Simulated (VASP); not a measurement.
BiB2As:

```
As B Bi
1.0
     3.54000    0.00000    0.00000
     0.00000    3.54000    0.00000
     0.00000    0.00000    5.00632
As B Bi
1 2 1
Cartesian
  0.0000 0.0000 0.0000
  0.0000 1.7700 3.7547
  1.7700 0.0000 1.2516
  1.7700 1.7700 2.5032
```

| Quantity | Value |
| --- | --- |
| Program | VASP 6.6.1 |
| Task | relaxation of cell and atoms |
| Functional | PBE |
| Potentials or basis | VASP PAW PBE potentials, release 64 (As, B, Bi_d) |
| Cutoff | 600 eV |
| k mesh | 6 × 6 × 6 |
| Occupations | fermi-dirac, width 0.02 eV |
| Spin | no spin polarisation |

At the start: pressure 14.2 GPa; volume 15.68 Å³/atom.

Question: Where does the relaxation end?

Answer: Over 11 steps the energy falls by 170.5 meV/atom and the volume is 17.19 Å³/atom (+9.6 %); space group P-4m2 (No. 115, to 0.1 Å) before and after.

The path:
| step | energy change (eV) | largest force (eV/Å) | pressure (GPa) | volume (Å³) |
| --- | --- | --- | --- | --- |
| 1 | 0.0000 | 3.0560 | 14.22 | 62.74 |
| 2 | -0.4711 | 0.0750 | -8.04 | 76.24 |
| 3 | -0.6124 | 0.7410 | -2.76 | 71.29 |
| 4 | -0.6125 | 0.7758 | -2.52 | 71.11 |
| 5 | -0.6762 | 0.2381 | -0.42 | 69.16 |
| 6 | -0.6809 | 0.0391 | 0.42 | 68.49 |
| 7 | -0.6820 | 0.0245 | -0.11 | 68.84 |
| 8 | -0.6820 | 0.0218 | -0.11 | 68.83 |
| 9 | -0.6821 | 0.0094 | 0.01 | 68.75 |
| 10 | -0.6821 | 0.0086 | 0.02 | 68.74 |
| 11 | -0.6821 | 0.0019 | 0.01 | 68.77 |

Final structure:
```
CELL_PARAMETERS angstrom
3.63592 0.00000 0.00000
0.00000 3.63592 0.00000
0.00000 0.00000 5.20168
ATOMIC_POSITIONS crystal
As 0.00000 0.00000 0.00000
B 0.00000 0.50000 0.78066
B 0.50000 0.00000 0.21934
Bi 0.50000 0.50000 0.50000
```

Timing: the PBE cell relaxation behind this (4 atoms in its input) took 2 min of wall time on one MPI rank of Intel Xeon 6975P-C (Granite Rapids). The command was `mpirun -np 1 vasp_std > vasp.out`. The host was shared with other jobs, which can slow a run.
